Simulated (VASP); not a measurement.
# Al (P6_3/mmc) in VASP: further runs

Runs on Al. Level: PBEsol. Tasks: single point, relaxation of cell and atoms.

All numbers are computed with VASP 6.6.1; they aren't measurements. Logs are shortened: lines on timing, memory, paths and dates and some standing lists are left out, and cuts for length are marked.

### 1 The cell of the first run

It takes space group P6_3/mmc (No. 194, hexagonal). Conventional cell: a = 2.741 Å, b = 2.741 Å, c = 9.038 Å, α = 90.00°, β = 90.00°, γ = 120.00°. Al (site symmetry -3m) has 12 Al at 2.74 to 2.76 Å within 3.6 Å. Within 3.6 Å of Al (site symmetry -6m2) lie 12 Al at 2.74 to 2.76 Å.

This isn't the form of Al at room conditions, which is fcc.

### 2 Single point, PBEsol

File INCAR:

```
  PREC = Accurate
  ENCUT = 500
  EDIFF = 1E-6
  ISMEAR = -1
  SIGMA = 0.1
  LREAL = False
  LASPH = True
  NELM = 120
  ALGO = Normal
  ISIF = 2
  LWAVE = False
  LCHARG = False
  GGA = PS
  NBANDS = 14
  GGA_COMPAT = False
```

File KPOINTS:

```
Automatic mesh
0
Gamma
  9 9 3
```

File POSCAR:

```
Al
1.0
    2.7405256331      0.0000002798      0.0000000000
   -1.3702630589      2.3733646780      0.0000000000
    0.0000000000      0.0000000000      9.0384053567
Al
4
Direct
    0.0000000000      0.0000000000      0.0000000000
    0.3333333333      0.6666666667      0.2500000000
    0.0000000000      0.0000000000      0.5000000000
    0.6666666667      0.3333333333      0.7500000000
```

Potentials or basis: VASP PAW PBE potentials, release 64 (Al).

The run is started by

```bash
$ cat potpaw_PBE.64/Al/POTCAR > POTCAR
$ mpirun -np 1 vasp_std > vasp.out
```

OUTCAR:

```text
PREC = Accurate
   ENCUT = 500
   EDIFF = 1E-6
   ISMEAR = -1
   LREAL = False
   LASPH = True
   NELM = 120
   ISIF = 2
   GGA = PS

 ion  position               nearest neighbor table
   1  0.000  0.000  0.000-   2 2.76   4 2.76   2 2.76   4 2.76   4 2.76   2 2.76
   2  0.333  0.667  0.250-   1 2.76   3 2.76   1 2.76   3 2.76   1 2.76   3 2.76
   3  0.000  0.000  0.500-   2 2.76   4 2.76   2 2.76   4 2.76   4 2.76   2 2.76
   4  0.667  0.333  0.750-   1 2.76   3 2.76   1 2.76   3 2.76   1 2.76   3 2.76

  LATTYP: Found a hexagonal cell.
 ALAT       =     2.7405256331
 C/A-ratio  =     3.2980553977

  Lattice vectors:

 A1 = (   2.7405256331,   0.0000002798,   0.0000000000)
 A2 = (  -1.3702630589,   2.3733646780,   0.0000000000)
 A3 = (   0.0000000000,   0.0000000000,   9.0384053567)

Analysis of symmetry for initial positions (statically):
=====================================================================
 Subroutine PRICEL returns:
 Original cell was already a primitive cell.

 Routine SETGRP: Setting up the symmetry group for a
 hexagonal supercell.

 Subroutine GETGRP returns: Found 24 space group operations
 (whereof 12 operations were pure point group operations)
 out of a pool of 24 trial point group operations.

The static configuration has the point symmetry D_3d.
 The point group associated with its full space group is D_6h.

Analysis of symmetry for dynamics (positions and initial velocities):
=====================================================================
 Subroutine PRICEL returns:
 Original cell was already a primitive cell.

 Routine SETGRP: Setting up the symmetry group for a
 hexagonal supercell.

 Subroutine GETGRP returns: Found 24 space group operations
 (whereof 12 operations were pure point group operations)
 out of a pool of 24 trial point group operations.

The dynamic configuration has the point symmetry D_3d.
 The point group associated with its full space group is D_6h.

 Subroutine INISYM returns: Found 24 space group operations
 (whereof 12 operations are pure point group operations),
 and found     1 'primitive' translations

----------------------------------------------------------------------------------------

                                     Primitive cell

  volume of cell :      58.7882

  direct lattice vectors                    reciprocal lattice vectors
     2.740525633  0.000000280  0.000000000     0.364893482  0.210671400  0.000000000
    -1.370263059  2.373364678  0.000000000    -0.000000043  0.421342725  0.000000000
     0.000000000  0.000000000  9.038405357     0.000000000  0.000000000  0.110638986

  length of vectors
     2.740525633  2.740525633  9.038405357     0.421342725  0.421342725  0.110638986

  position of ions in fractional coordinates (direct lattice)
     0.000000000  0.000000000  0.000000000
     0.333333333  0.666666667  0.250000000
     0.000000000  0.000000000  0.500000000
     0.666666667  0.333333333  0.750000000

  ion indices of the primitive-cell ions
   primitive index   ion index
                 1           1
                 2           2
                 3           3
                 4           4

----------------------------------------------------------------------------------------

 KPOINTS: Automatic mesh

Automatic generation of k-mesh.
 Grid dimensions read from file:
 generate k-points for:    9    9    3

 Generating k-lattice:

  Cartesian coordinates                     Fractional coordinates (reciprocal lattice)
     0.040543720  0.023407933  0.000000000     0.111111111  0.000000000  0.000000000
    -0.000000005  0.046815858  0.000000000    -0.000000000  0.111111111  0.000000000
     0.000000000  0.000000000  0.036879662     0.000000000  0.000000000  0.333333333

  Length of vectors
     0.046815858  0.046815858  0.036879662

  Shift w.r.t. Gamma in fractional coordinates (k-lattice)
     0.000000000  0.000000000  0.000000000

 Subroutine IBZKPT returns following result:
 ===========================================

 Found     24 irreducible k-points:

 Following reciprocal coordinates:
            Coordinates               Weight
  0.000000  0.000000  0.000000      1.000000
  0.111111  0.000000  0.000000      6.000000
  0.222222  0.000000  0.000000      6.000000
  0.333333  0.000000  0.000000      6.000000
  0.444444  0.000000  0.000000      6.000000
  0.111111  0.111111  0.000000      6.000000
[... 16 lines left out ...]
  0.333333  0.222222  0.333333     24.000000
  0.333333  0.333333  0.333333      4.000000
   k-points           NKPTS =     24   k-points in BZ     NKDIM =     24   number of bands    NBANDS=     14
   number of dos      NEDOS =    301   number of ions     NIONS =      4
   total plane-waves  NPLWV =  28000
   dimension x,y,z NGX =    20 NGY =   20 NGZ =   70
   dimension x,y,z NGXF=    40 NGYF=   40 NGZF=  140
   ions per type =               4
   NGX,Y,Z   is equivalent  to a cutoff of  12.13, 12.13, 12.88 a.u.
   NGXF,Y,Z  is equivalent  to a cutoff of  24.26, 24.26, 25.75 a.u.
 SYSTEM =  unknown system
   PREC   = accura    normal or accurate (medium, high low for compatibility)
   ISTART =      0    job   : 0-new  1-cont  2-samecut
   ICHARG =      2    charge: 1-file 2-atom 10-const
   ISPIN  =      1    spin polarized calculation?
   LNONCOLLINEAR =      F non collinear calculations
   LSORBIT =      F    spin-orbit coupling
   LASPH  =      T    aspherical Exc in radial PAW
   ENCUT  =  500.0 eV  36.75 Ry    6.06 a.u.   5.00  5.00 16.48*2*pi/ulx,y,z
   NELM   =    120;   NELMIN=  2; NELMDL= -5     # of ELM steps
   EDIFF  = 0.1E-05   stopping-criterion for ELM
   LREAL  =      F    real-space projection
   EDIFFG = 0.1E-04   stopping-criterion for IOM
   NSW    =      0    number of steps for IOM
   IBRION =     -1    ionic relax: 0-MD 1-quasi-New 2-CG
   NFREE  =      0    steps in history (QN), initial steepest desc. (CG)
   ISIF   =      2    stress and relaxation
   ISYM   =      2    0-nonsym 1-usesym 2-fastsym
   POTIM  = 0.5000    time-step for ionic-motion
   TEBEG  =    0.0;   TEEND  =   0.0 temperature during run
   PSTRESS=    0.0 pullay stress
   NELECT =      12.0000    total number of electrons
   NUPDOWN=      -1.0000    fix difference up-down
   EMIN   =  10.00;   EMAX   =-10.00  energy-range for DOS
   EFERMI =   0.00;   METHOD = LEGACY
   ISMEAR =    -1;   SIGMA  =   0.10  broadening in eV -4-tet -1-fermi 0-gaus
   EFERMI_NEDOS =   21; number of points for ismear=-14 and -15
   IALGO  =     38    algorithm
   IMIX   =      4    mixing-type and parameters
     AMIX     =   0.40;   BMIX     =  1.00
     AMIX_MAG =   1.60;   BMIX_MAG =  1.00
  volume/ion in A,a.u.               =      14.70        99.18
  Fermi-wavevector in a.u.,A,eV,Ry     =   0.963915  1.821534 12.641597  0.929131
  Thomas-Fermi vector in A             =   2.093501
   LORBIT       =      0    0 simple, 1 ext, 2 COOP (PROOUT), +10 PAW based schemes
   GGA     = PS    functional components
   LHFCALC =     F    Hartree Fock is set to
   AEXX    =    0.0000 exact exchange contribution
   IVDW    =     0    specifies the selected vdW correction
   LEPSILON=     F    determine dielectric tensor
   LRPA    =     F    only Hartree local field effects (RPA)
 non-spin polarized calculation
  energy-cutoff  :      500.00
  volume of cell :       58.79
 maximum number of plane-waves:      1518
 NGX is ok and might be reduce to    20

 number of electron      12.0000000 magnetization

 Free energy of the ion-electron system (eV)
  ---------------------------------------------------
  ext. energy  EPLUGINS =         0.00000000
  ---------------------------------------------------
  free energy    TOTEN  =       -16.16000782 eV

  energy without entropy =      -16.11297566  energy(sigma->0) =      -16.13649174

 E-fermi :   9.1403     XC(G=0): -10.6871

 val. band max:        9.1026315187   @ k =   0.3333   0.2222   0.3333
 cond. band min:       9.1948067951   @ k =   0.3333   0.1111   0.0000
 fundamental gap:      0.0921752764
 Fermi energy:         9.1402928087

 k-point     1 :       0.0000    0.0000    0.0000
  band No.  band energies     occupation
      1      -2.7457      2.00000
      2      -0.9548      2.00000
      3      -0.9413      2.00000
      4       4.0868      2.00000
      5       4.5421      2.00000
      6      12.6825      0.00000
      7      12.6966      0.00000
      8      20.9268      0.00000
      9      20.9268      0.00000
     10      20.9522      0.00000
     11      20.9522      0.00000
     12      21.8584      0.00000
     13      21.8730      0.00000
     14      21.9466      0.00000

 k-point     2 :       0.1111    0.0000    0.0000
  band No.  band energies     occupation
      1      -2.4220      2.00000
      2      -0.6357      2.00000
      3      -0.6222      2.00000
      4       4.3844      2.00000
      5       4.8540      2.00000
      6      12.9218      0.00000
      7      12.9529      0.00000
      8      16.9386      0.00000
      9      18.3011      0.00000
     10      18.4277      0.00000
     11      18.7854      0.00000
     12      20.2163      0.00000
     13      20.2542      0.00000
     14      20.2752      0.00000
[... 343 lines left out ...]
      1       3.4472      2.00000
      2       4.0102      2.00000
      3       6.0197      2.00000
      4       6.1439      2.00000
      5       7.0123      2.00000
      6       7.8691      1.99999
      7       8.7351      1.96581
      8       9.1026      1.18611
      9       9.9089      0.00092
     10      10.8006      0.00000
     11      12.1031      0.00000
     12      12.9342      0.00000
     13      13.6954      0.00000
     14      15.1728      0.00000

 k-point    24 :       0.3333    0.3333    0.3333
  band No.  band energies     occupation
      1       5.8163      2.00000
      2       5.8590      2.00000
      3       5.8590      2.00000
      4       6.2636      2.00000
      5       6.4326      2.00000
      6       6.4326      2.00000
      7       8.6234      1.98868
      8       8.6234      1.98868
      9       9.1991      0.71419
     10      10.6319      0.00000
     11      10.8905      0.00000
     12      10.8905      0.00000
     13      14.9861      0.00000
     14      14.9861      0.00000

------------------------ aborting loop because EDIFF is reached ----------------------------------------

  FORCE on cell =-STRESS in cart. coord.  units (eV):
  Direction    XX          YY          ZZ          XY          YZ          ZX
  --------------------------------------------------------------------------------------
  -------------------------------------------------------------------------------------
  Total        3.7063490      3.7063490      3.7006760     -0.0000000      0.0000000      0.0000000
  in kB      101.0105430    101.0105430    100.8559352     -0.0000000      0.0000000      0.0000000
  external PRESSURE =     100.9590071 kB  Pullay stress =       0.0000000 kB

 VOLUME and BASIS-vectors are now :
 -----------------------------------------------------------------------------
  energy-cutoff  :      500.00
  volume of cell :       58.79
      direct lattice vectors                 reciprocal lattice vectors
     2.740525633  0.000000280  0.000000000     0.364893482  0.210671400  0.000000000
    -1.370263059  2.373364678  0.000000000    -0.000000043  0.421342725  0.000000000
     0.000000000  0.000000000  9.038405357     0.000000000  0.000000000  0.110638986

 POSITION                                       TOTAL-FORCE (eV/Angst)
 -----------------------------------------------------------------------------------
      0.00000      0.00000      0.00000        -0.000000     -0.000000     -0.000000
     -0.00000      1.58224      2.25960         0.000000     -0.000000     -0.000000
      0.00000      0.00000      4.51920         0.000000     -0.000000     -0.000000
      1.37026      0.79112      6.77880        -0.000000      0.000000      0.000000
 -----------------------------------------------------------------------------------
    total drift:                               -0.000000      0.000000     -0.000000

  FREE ENERGIE OF THE ION-ELECTRON SYSTEM (eV)
  ---------------------------------------------------
  free  energy   TOTEN  =       -16.1600078191 eV

  energy  without entropy=      -16.1129756648  energy(sigma->0) =      -16.13649174
```

Wall time 16 s (1 thread of Intel Xeon 8481C, shared host); peak memory 0.16 GiB.

Results:

* Free energy: -16.1600 eV
* Pressure: 10.1 GPa
* Band gap on the k mesh: zero (bands 6 and 7 overlap by 5.38 eV)

Caveat: the cell stands under pressure; the PAW data sets were made with another functional, which shifts forces and pressure a little.

### 3 Relaxation of cell and atoms, PBEsol

This run uses another cell than the first one, of 15.90 Å³/atom.

File INCAR:

```
ALGO = Normal
EDIFF = 1E-7
EDIFFG = -0.01
ENCUT = 500
GGA = PS
GGA_COMPAT = False
IBRION = 2
ISIF = 3
ISMEAR = -1
LASPH = True
LCHARG = False
LREAL = False
LWAVE = False
NELM = 120
NELMIN = 4
NSW = 80
PREC = Accurate
SIGMA = 0.1
```

File KPOINTS:

```
k-points
0
Gamma
  9 9 3
```

File POSCAR:

```
Al
1.0
    2.8270770000      0.0000000000      0.0000000000
   -1.4135390000      2.4483210000      0.0000000000
    0.0000000000      0.0000000000      9.1859930000
Al
4
Direct
    0.0000000000      0.0000000000      0.0000000000
    0.3333333333      0.6666666667      0.2500000000
    0.0000000000      0.0000000000      0.5000000000
    0.6666666667      0.3333333333      0.7500000000
```

Potentials or basis: VASP PAW PBE potentials, release 64 (Al).

The run is started by

```bash
$ cat potpaw_PBE.64/Al/POTCAR > POTCAR
$ mpirun -np 1 vasp_std > vasp.out
```

Run time: 37 s. Hardware: 1 thread of Intel Xeon 8481C, shared host; peak memory 0.19 GiB.

The run converged. Its results:

```yaml
Free_energy: -16.3369 eV
Relaxed_volume: 16.24 Å³/atom
Relaxed_cell: a = 2.829 Å, b = 2.829 Å, c = 9.373 Å, α = 90.00°, β = 90.00°, γ = 120.00°
Space_group_after_relaxing_to_0.1_Å: P6_3/mmc (No. 194)
Energy_gained_by_relaxing: 3.7 meV/atom
Ionic_steps: 4
Pressure_after_relaxing: -0.1 GPa
Band_gap_on_the_k_mesh: zero (bands 6 and 7 overlap by 5.08 eV)
```

Step by step:
| step | energy change (eV) | largest force (eV/Å) | pressure (GPa) | volume (Å³) |
| --- | --- | --- | --- | --- |
| 1 | 0.0000 | 0.0000 | 1.73 | 63.58 |
| 2 | -0.0137 | 0.0000 | -0.34 | 65.17 |
| 3 | -0.0137 | 0.0000 | -0.36 | 65.19 |
| 4 | -0.0148 | 0.0000 | -0.06 | 64.97 |

Final structure:
```
Al
1.0
     2.82905    0.00000    0.00000
    -1.41453    2.45003    0.00000
     0.00000    0.00000    9.37339
Al
4
Direct
  0.00000 0.00000 0.00000
  0.33333 0.66667 0.25000
  0.00000 0.00000 0.50000
  0.66667 0.33333 0.75000
```

Levels at points of the mesh, in eV from the Fermi level:
```
           k point  band 3  band 4  band 5  band 6  band 7  band 8
(0.00, 0.00, 0.00)   -9.50   -4.67   -4.51    3.25    3.26   11.05
```

Caveat: the PAW data sets were made with another functional, which shifts forces and pressure a little.

(Part 1 of 2 ends here.)

The gap in the log of VASP goes by the Fermi energy; the results here count the filled bands.